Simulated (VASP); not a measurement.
# NbTeS in VASP: further runs

NbTeS is run at these levels: PBE+D3(BJ); tasks: single point.

All numbers are computed with VASP 6.6.1; they aren't measurements. Logs are shortened: lines on timing, memory, paths and dates and some standing lists are left out, and cuts for length are marked.

### Step 1. The cell of the first run

The cell holds a slab with vacuum, 3 atoms: a = 3.533 Å, b = 3.533 Å, c = 32.000 Å, α = 90.00°, β = 90.00°, γ = 120.00°.

### Step 2. Single point, PBE+D3(BJ)

Input file INCAR:

```
SYSTEM = NbTeS
PREC = Accurate
ENCUT = 400
EDIFF = 1E-6
ISMEAR = 0
SIGMA = 0.1
LREAL = .FALSE.
LASPH = .TRUE.
NELM = 120
ALGO = Normal
ISIF = 2
LWAVE = .FALSE.
LCHARG = .FALSE.
LDIPOL = .TRUE.
IDIPOL = 3
DIPOL = 0.5 0.5 0.500
GGA = PE
IVDW = 12
NBANDS = 20
GGA_COMPAT = .FALSE.
NELMDL = -8
```

Input file KPOINTS:

```
Automatic mesh
0
G
  15 15 1
  0 0 0
```

Input file POSCAR:

```
NbTeS
1.0
    3.5330000000      0.0000000000      0.0000000000
   -1.7665000000      3.0596677516      0.0000000000
    0.0000000000      0.0000000000     32.0000000000
Nb S Te
1 1 1
Direct
    0.0000000000      0.0000000000      0.5058493246
    0.3333333333      0.6666666667      0.5509619437
    0.6666666667      0.3333333333      0.4433369437
```

Potentials or basis: VASP PAW PBE potentials, release 64 (Nb_sv, S, Te).

Command:

```bash
$ cat potpaw_PBE.64/Nb_sv/POTCAR potpaw_PBE.64/S/POTCAR potpaw_PBE.64/Te/POTCAR > POTCAR
$ mpirun -np 1 vasp_std > vasp.out
```

OUTCAR:

```text
SYSTEM = NbTeS
   PREC = Accurate
   ENCUT = 400
   EDIFF = 1E-6
   ISMEAR = 0
   LREAL = .FALSE.
   LASPH = .TRUE.
   NELM = 120
   ISIF = 2
   GGA = PE
   IVDW = 12
   NELMDL = -8
 IVDW          = 12

 ion  position               nearest neighbor table
   1  0.000  0.000  0.506-   2 2.50   2 2.50   2 2.50   3 2.86   3 2.86   3 2.86
   2  0.333  0.667  0.551-   1 2.50   1 2.50   1 2.50
   3  0.667  0.333  0.443-   1 2.86   1 2.86   1 2.86

  LATTYP: Found a hexagonal cell.
 ALAT       =     3.5330000000
 C/A-ratio  =     9.0574582508

  Lattice vectors:

 A1 = (   3.5330000000,   0.0000000000,   0.0000000000)
 A2 = (  -1.7665000000,   3.0596677516,   0.0000000000)
 A3 = (   0.0000000000,   0.0000000000,  32.0000000000)

Analysis of symmetry for initial positions (statically):
=====================================================================
 Subroutine PRICEL returns:
 Original cell was already a primitive cell.

 Routine SETGRP: Setting up the symmetry group for a
 hexagonal supercell.

 Subroutine GETGRP returns: Found  6 space group operations
 (whereof  6 operations were pure point group operations)
 out of a pool of 24 trial point group operations.

The static configuration has the point symmetry C_3v.

Analysis of symmetry for dynamics (positions and initial velocities):
=====================================================================
 Subroutine PRICEL returns:
 Original cell was already a primitive cell.

 Routine SETGRP: Setting up the symmetry group for a
 hexagonal supercell.

 Subroutine GETGRP returns: Found  6 space group operations
 (whereof  6 operations were pure point group operations)
 out of a pool of 24 trial point group operations.

The dynamic configuration has the point symmetry C_3v.

 Subroutine INISYM returns: Found  6 space group operations
 (whereof  6 operations are pure point group operations),
 and found     1 'primitive' translations

----------------------------------------------------------------------------------------

                                     Primitive cell

  volume of cell :     345.9138

  direct lattice vectors                    reciprocal lattice vectors
     3.533000000  0.000000000  0.000000000     0.283045570  0.163416436  0.000000000
    -1.766500000  3.059667752  0.000000000     0.000000000  0.326832872  0.000000000
     0.000000000  0.000000000 32.000000000     0.000000000  0.000000000  0.031250000

  length of vectors
     3.533000000  3.533000000 32.000000000     0.326832872  0.326832872  0.031250000

  position of ions in fractional coordinates (direct lattice)
     0.000000000  0.000000000  0.505849325
     0.333333333  0.666666667  0.550961944
     0.666666667  0.333333333  0.443336944

  ion indices of the primitive-cell ions
   primitive index   ion index
                 1           1
                 2           2
                 3           3

----------------------------------------------------------------------------------------

 KPOINTS: Automatic mesh

Automatic generation of k-mesh.
 Grid dimensions read from file:
 generate k-points for:   15   15    1

 Generating k-lattice:

  Cartesian coordinates                     Fractional coordinates (reciprocal lattice)
     0.018869705  0.010894429  0.000000000     0.066666667 -0.000000000  0.000000000
     0.000000000  0.021788858  0.000000000     0.000000000  0.066666667  0.000000000
     0.000000000  0.000000000  0.031250000     0.000000000  0.000000000  1.000000000

  Length of vectors
     0.021788858  0.021788858  0.031250000

  Shift w.r.t. Gamma in fractional coordinates (k-lattice)
     0.000000000  0.000000000  0.000000000

 Subroutine IBZKPT returns following result:
 ===========================================

 Found     27 irreducible k-points:

 Following reciprocal coordinates:
            Coordinates               Weight
  0.000000  0.000000  0.000000      1.000000
  0.066667 -0.000000  0.000000      6.000000
  0.133333  0.000000  0.000000      6.000000
  0.200000  0.000000  0.000000      6.000000
  0.266667  0.000000  0.000000      6.000000
  0.333333  0.000000  0.000000      6.000000
[... 16 lines left out ...]
  0.333333  0.200000  0.000000     12.000000
  0.400000  0.200000  0.000000      6.000000
 [... further k-points ...]
   k-points           NKPTS =     27   k-points in BZ     NKDIM =     27   number of bands    NBANDS=     20
   number of dos      NEDOS =    301   number of ions     NIONS =      3
   total plane-waves  NPLWV = 120960
   dimension x,y,z NGX =    24 NGY =   24 NGZ =  210
   dimension x,y,z NGXF=    48 NGYF=   48 NGZF=  420
   ions per type =               1   1   1
   NGX,Y,Z   is equivalent  to a cutoff of  11.29, 11.29, 10.91 a.u.
   NGXF,Y,Z  is equivalent  to a cutoff of  22.59, 22.59, 21.82 a.u.
 SYSTEM =  NbTeS
   PREC   = accura    normal or accurate (medium, high low for compatibility)
   ISTART =      0    job   : 0-new  1-cont  2-samecut
   ICHARG =      2    charge: 1-file 2-atom 10-const
   ISPIN  =      1    spin polarized calculation?
   LNONCOLLINEAR =      F non collinear calculations
   LSORBIT =      F    spin-orbit coupling
   LASPH  =      T    aspherical Exc in radial PAW
   ENCUT  =  400.0 eV  29.40 Ry    5.42 a.u.   5.76  5.76 52.18*2*pi/ulx,y,z
   NELM   =    120;   NELMIN=  2; NELMDL= -8     # of ELM steps
   EDIFF  = 0.1E-05   stopping-criterion for ELM
   LREAL  =      F    real-space projection
   EDIFFG = 0.1E-04   stopping-criterion for IOM
   NSW    =      0    number of steps for IOM
   IBRION =     -1    ionic relax: 0-MD 1-quasi-New 2-CG
   NFREE  =      0    steps in history (QN), initial steepest desc. (CG)
   ISIF   =      2    stress and relaxation
   ISYM   =      2    0-nonsym 1-usesym 2-fastsym
   POTIM  = 0.5000    time-step for ionic-motion
   TEBEG  =    0.0;   TEEND  =   0.0 temperature during run
   PSTRESS=    0.0 pullay stress
   NELECT =      25.0000    total number of electrons
   NUPDOWN=      -1.0000    fix difference up-down
   EMIN   =  10.00;   EMAX   =-10.00  energy-range for DOS
   EFERMI =   0.00;   METHOD = LEGACY
   ISMEAR =     0;   SIGMA  =   0.10  broadening in eV -4-tet -1-fermi 0-gaus
   EFERMI_NEDOS =   21; number of points for ismear=-14 and -15
   IALGO  =     38    algorithm
   IMIX   =      4    mixing-type and parameters
     AMIX     =   0.40;   BMIX     =  1.00
     AMIX_MAG =   1.60;   BMIX_MAG =  1.00
  volume/ion in A,a.u.               =     115.30       778.11
  Fermi-wavevector in a.u.,A,eV,Ry     =   0.681918  1.288638  6.326876  0.465012
  Thomas-Fermi vector in A             =   1.760840
   LORBIT       =      0    0 simple, 1 ext, 2 COOP (PROOUT), +10 PAW based schemes
   GGA     = PE    functional components
   LHFCALC =     F    Hartree Fock is set to
   AEXX    =    0.0000 exact exchange contribution
   IVDW    =    12    specifies the selected vdW correction
   LEPSILON=     F    determine dielectric tensor
   LRPA    =     F    only Hartree local field effects (RPA)
 non-spin polarized calculation
 Gauss-broadening in eV      SIGMA  =   0.10
  energy-cutoff  :      400.00
  volume of cell :      345.91
 maximum number of plane-waves:      6312
 NGX is ok and might be reduce to    24
   NGX = 11   NGY = 11   NGZ =105

 number of electron      24.9999994 magnetization

 dipolmoment           0.000000      0.000000      0.054967 electrons x Angstroem

 Free energy of the ion-electron system (eV)
  ---------------------------------------------------
  ext. energy  EPLUGINS =         0.00000000
  ---------------------------------------------------
  free energy    TOTEN  =       -19.56298365 eV

  energy without entropy =      -19.54567872  energy(sigma->0) =      -19.55433118

 E-fermi :  -2.3235     XC(G=0):  -2.4399

 val. band max:       -2.3482399009   @ k =   0.3333   0.1333   0.0000
 cond. band min:      -2.3185623631   @ k =   0.2000   0.1333   0.0000
 fundamental gap:      0.0296775378
 Fermi energy:        -2.3235407142

 k-point     1 :       0.0000    0.0000    0.0000
  band No.  band energies     occupation
      1     -57.9453      2.00000
      2     -33.9804      2.00000
      3     -33.9343      2.00000
      4     -33.9343      2.00000
      5     -15.7500      2.00000
      6     -14.6059      2.00000
[... 12 lines left out ...]
     19       2.1440      0.00000
     20       2.4568      0.00000

 k-point     2 :       0.0667   -0.0000    0.0000
  band No.  band energies     occupation
      1     -57.9446      2.00000
      2     -33.9787      2.00000
      3     -33.9431      2.00000
      4     -33.9363      2.00000
      5     -15.7079      2.00000
      6     -14.5688      2.00000
[... 12 lines left out ...]
     19       2.2257      0.00000
     20       2.5732      0.00000

 k-point     3 :       0.1333    0.0000    0.0000
  band No.  band energies     occupation
      1     -57.9426      2.00000
      2     -33.9753      2.00000
      3     -33.9665      2.00000
      4     -33.9421      2.00000
      5     -15.5903      2.00000
      6     -14.4554      2.00000
[... 12 lines left out ...]
     19       2.4521      0.00000
     20       2.8417      0.00000

 k-point     4 :       0.2000    0.0000    0.0000
  band No.  band energies     occupation
      1     -57.9397      2.00000
      2     -34.0057      2.00000
      3     -33.9653      2.00000
      4     -33.9505      2.00000
      5     -15.4224      2.00000
      6     -14.2606      2.00000
[... 429 lines left out ...]
 k-point    23 :       0.3333    0.2000    0.0000
  band No.  band energies     occupation
      1     -57.9285      2.00000
      2     -34.1085      2.00000
      3     -34.0204      2.00000
      4     -33.9363      2.00000
      5     -14.8551      2.00000
      6     -13.0034      2.00000
[... 12 lines left out ...]
     19       4.1931      0.00000
     20       4.5905      0.00000

 k-point    24 :       0.4000    0.2000    0.0000
  band No.  band energies     occupation
      1     -57.9280      2.00000
      2     -34.1124      2.00000
      3     -34.0250      2.00000
      4     -33.9349      2.00000
      5     -14.8299      2.00000
      6     -12.9038      2.00000
[... 12 lines left out ...]
     19       4.1411      0.00000
     20       4.7986      0.00000

 [... further k-points ...]

------------------------ aborting loop because EDIFF is reached ----------------------------------------

 vacuum level on the upper side and lower side of the slab       (xc-potential included)         0.444        -0.458

 Edisp (eV)   -1.00929

 E8    (eV) :    -0.4756

  FORCE on cell =-STRESS in cart. coord.  units (eV):
  Direction    XX          YY          ZZ          XY          YZ          ZX
  --------------------------------------------------------------------------------------
  -------------------------------------------------------------------------------------
  Total      -1.84062    -1.84062    -2.05003     0.00000    -0.00000     0.00000
  in kB      -8.52525    -8.52525    -9.49515     0.00000    -0.00000     0.00000
  external pressure =       -8.85 kB  Pullay stress =        0.00 kB

 VOLUME and BASIS-vectors are now :
 -----------------------------------------------------------------------------
  energy-cutoff  :      400.00
  volume of cell :      345.91
      direct lattice vectors                 reciprocal lattice vectors
     3.533000000  0.000000000  0.000000000     0.283045570  0.163416436  0.000000000
    -1.766500000  3.059667752  0.000000000     0.000000000  0.326832872  0.000000000
     0.000000000  0.000000000 32.000000000     0.000000000  0.000000000  0.031250000

 POSITION                                       TOTAL-FORCE (eV/Angst)
 -----------------------------------------------------------------------------------
      0.00000      0.00000     16.18718         0.000000     -0.000000     -0.000522
     -0.00000      2.03978     17.63078        -0.000000      0.000000     -0.569174
      1.76650      1.01989     14.18678        -0.000000      0.000000      0.569697
 -----------------------------------------------------------------------------------
    total drift:                                0.000000     -0.000000     -0.000334

  FREE ENERGIE OF THE ION-ELECTRON SYSTEM (eV)
  ---------------------------------------------------
  free  energy   TOTEN  =       -20.5722700767 eV

  energy  without entropy=      -20.5549651501  energy(sigma->0) =      -20.56361761

 vacuum level on the upper side and lower side of the slab         2.927         2.007
```

Wall time 4 min (1 thread of Intel Xeon 8481C, shared host); peak memory 0.41 GiB.

What came out:

```yaml
Free_energy: -20.5723 eV
Largest_force: 0.570 eV/Å
Band_gap_on_the_k_mesh: zero (an odd number of electrons rules out a gap without spin polarisation)
Dispersion_energy_per_atom: -0.336 eV
```

Forces on the atoms (eV/Å):
```
Nb   0.000  0.000 -0.001
S    0.000  0.000 -0.569
Te   0.000  0.000  0.570
```

Levels at points of the mesh, in eV from the Fermi level:
```tsv
k point	band 8	band 9	band 10	band 11	band 12	band 13	band 14	band 15	band 16	band 17
(0.00, 0.00, 0.00)	-3.16	-3.16	-2.65	0.03	0.03	0.35	0.78	0.78	3.62	3.67
```

Caveat: spin-orbit coupling is left out, which moves the levels of the heavy elements; an odd number of electrons without spin polarisation forces a metal; a magnetic or distorted state may lie lower.

### Step 3. Single point, PBE+D3(BJ)

Input file INCAR:

```
SYSTEM = NbTeS
ALGO = Normal
DIPOL = 0.5 0.5 0.500
EDIFF = 1E-6
ENCUT = 400
GGA = PE
GGA_COMPAT = .FALSE.
IDIPOL = 3
ISIF = 2
ISMEAR = 0
IVDW = 12
LASPH = .TRUE.
LCHARG = .TRUE.
LDIPOL = .TRUE.
LELF = .TRUE.
LREAL = .FALSE.
LVACPOTAV = .TRUE.
LVHAR = .TRUE.
LWAVE = .FALSE.
NBANDS = 20
NELM = 120
NELMDL = -8
PREC = Accurate
SIGMA = 0.1
```

Input file KPOINTS:

```
k-points
0
G
  15 15 1
  0 0 0
```

Input file POSCAR:

```
NbTeS
1.0
    3.5330000000      0.0000000000      0.0000000000
   -1.7665000000      3.0596677516      0.0000000000
    0.0000000000      0.0000000000     32.0000000000
Nb S Te
1 1 1
Direct
    0.0000000000      0.0000000000      0.5054047313
    0.3333333333      0.6666666667      0.5482119437
    0.6666666667      0.3333333333      0.4460869437
```

Potentials or basis: VASP PAW PBE potentials, release 64 (Nb_sv, S, Te).

Command:

```bash
$ cat potpaw_PBE.64/Nb_sv/POTCAR potpaw_PBE.64/S/POTCAR potpaw_PBE.64/Te/POTCAR > POTCAR
$ mpirun -np 1 vasp_std > vasp.out
```

OUTCAR:

```text
SYSTEM = NbTeS
   EDIFF = 1E-6
   ENCUT = 400
   GGA = PE
   ISIF = 2
   ISMEAR = 0
   IVDW = 12
   LASPH = .TRUE.
   LREAL = .FALSE.
   NELM = 120
   NELMDL = -8
   PREC = Accurate
 IVDW          = 12

 ion  position               nearest neighbor table
   1  0.000  0.000  0.505-   2 2.46   2 2.46   2 2.46   3 2.79   3 2.79   3 2.79
   2  0.333  0.667  0.548-   1 2.46   1 2.46   1 2.46
   3  0.667  0.333  0.446-   1 2.79   1 2.79   1 2.79

  LATTYP: Found a hexagonal cell.
 ALAT       =     3.5330000000
 C/A-ratio  =     9.0574582508

  Lattice vectors:

 A1 = (   3.5330000000,   0.0000000000,   0.0000000000)
 A2 = (  -1.7665000000,   3.0596677516,   0.0000000000)
 A3 = (   0.0000000000,   0.0000000000,  32.0000000000)

Analysis of symmetry for initial positions (statically):
=====================================================================
 Subroutine PRICEL returns:
 Original cell was already a primitive cell.

 Routine SETGRP: Setting up the symmetry group for a
 hexagonal supercell.

 Subroutine GETGRP returns: Found  6 space group operations
 (whereof  6 operations were pure point group operations)
 out of a pool of 24 trial point group operations.

[... 168 lines left out ...]

 val. band max:       -2.3119682047   @ k =   0.4000   0.1333   0.0000
 cond. band min:      -2.2837752186   @ k =   0.2000   0.1333   0.0000
 fundamental gap:      0.0281929861
 Fermi energy:        -2.2964557321

 k-point     1 :       0.0000    0.0000    0.0000
  band No.  band energies     occupation
      1     -57.8784      2.00000
      2     -33.9429      2.00000
      3     -33.8998      2.00000
      4     -33.8998      2.00000
      5     -15.9552      2.00000
      6     -14.6250      2.00000
[... 541 lines left out ...]
     19       4.3160      0.00000
     20       4.8650      0.00000

 [... further k-points ...]

------------------------ aborting loop because EDIFF is reached ----------------------------------------

 Edisp (eV)   -1.02884

 E8    (eV) :    -0.4853

  FORCE on cell =-STRESS in cart. coord.  units (eV):
  Direction    XX          YY          ZZ          XY          YZ          ZX
  --------------------------------------------------------------------------------------
  -------------------------------------------------------------------------------------
  Total      -0.25946    -0.25946     1.46712    -0.00000    -0.00000    -0.00000
  in kB      -1.20175    -1.20175     6.79528    -0.00000    -0.00000    -0.00000
  external pressure =        1.46 kB  Pullay stress =        0.00 kB

 VOLUME and BASIS-vectors are now :
 -----------------------------------------------------------------------------
  energy-cutoff  :      400.00
  volume of cell :      345.91
      direct lattice vectors                 reciprocal lattice vectors
     3.533000000  0.000000000  0.000000000     0.283045570  0.163416436  0.000000000
    -1.766500000  3.059667752  0.000000000     0.000000000  0.326832872  0.000000000
     0.000000000  0.000000000 32.000000000     0.000000000  0.000000000  0.031250000

 POSITION                                       TOTAL-FORCE (eV/Angst)
 -----------------------------------------------------------------------------------
      0.00000      0.00000     16.17295         0.000000     -0.000000      0.227154
     -0.00000      2.03978     17.54278         0.000000      0.000000      0.345578
      1.76650      1.01989     14.27478        -0.000000      0.000000     -0.572732
 -----------------------------------------------------------------------------------
    total drift:                               -0.000000     -0.000000     -0.000471

  FREE ENERGIE OF THE ION-ELECTRON SYSTEM (eV)
  ---------------------------------------------------
  free  energy   TOTEN  =       -20.5836019698 eV

  energy  without entropy=      -20.5669822312  energy(sigma->0) =      -20.57529210

 vacuum level on the upper side and lower side of the slab         2.871         2.074
```

stdout:

```text
POSCAR found type information on POSCAR NbS Te
 POSCAR found :  3 types and       3 ions
 scaLAPACK will be used
 LDA part: xc-table for (Slater+PW92), standard interpolation
 POSCAR, INCAR and KPOINTS ok, starting setup
 FFT: planning ... GRIDC
 FFT: planning ... GRID_SOFT
 FFT: planning ... GRID
 WAVECAR not read
 entering main loop
 -----------------------------------------------------------------------------
|                                                                             |
|           W    W    AA    RRRRR   N    N  II  N    N   GGGG   !!!           |
|           W    W   A  A   R    R  NN   N  II  NN   N  G    G  !!!           |
|           W    W  A    A  R    R  N N  N  II  N N  N  G       !!!           |
|           W WW W  AAAAAA  RRRRR   N  N N  II  N  N N  G  GGG   !            |
|           WW  WW  A    A  R   R   N   NN  II  N   NN  G    G                |
|           W    W  A    A  R    R  N    N  II  N    N   GGGG   !!!           |
|                                                                             |
|     Did not find any points to average over, which means that no vacuum     |
|     field-free region was found. Please increase the size of  your cell     |
|     in the dimension of the dipole correction to obtain accurate            |
|     workfunction values.                                                    |
|                                                                             |
 -----------------------------------------------------------------------------
```

Run time: 4.6 min. Hardware: 1 thread of Intel Xeon 8481C, shared host; peak memory 0.42 GiB.

Results:

* Free energy: -20.5836 eV
* Largest force: 0.573 eV/Å
* Band gap on the k mesh: zero (an odd number of electrons rules out a gap without spin polarisation)
* Dispersion energy per atom: -0.343 eV

Forces on the atoms (eV/Å):
```
Nb   0.000  0.000  0.227
S    0.000  0.000  0.346
Te   0.000  0.000 -0.573
```

Caveat: spin-orbit coupling is left out, which moves the levels of the heavy elements; an odd number of electrons without spin polarisation forces a metal; a magnetic or distorted state may lie lower.

[end of part 1 of 2]

The gap in the log of VASP goes by the Fermi energy; the results here count the filled bands.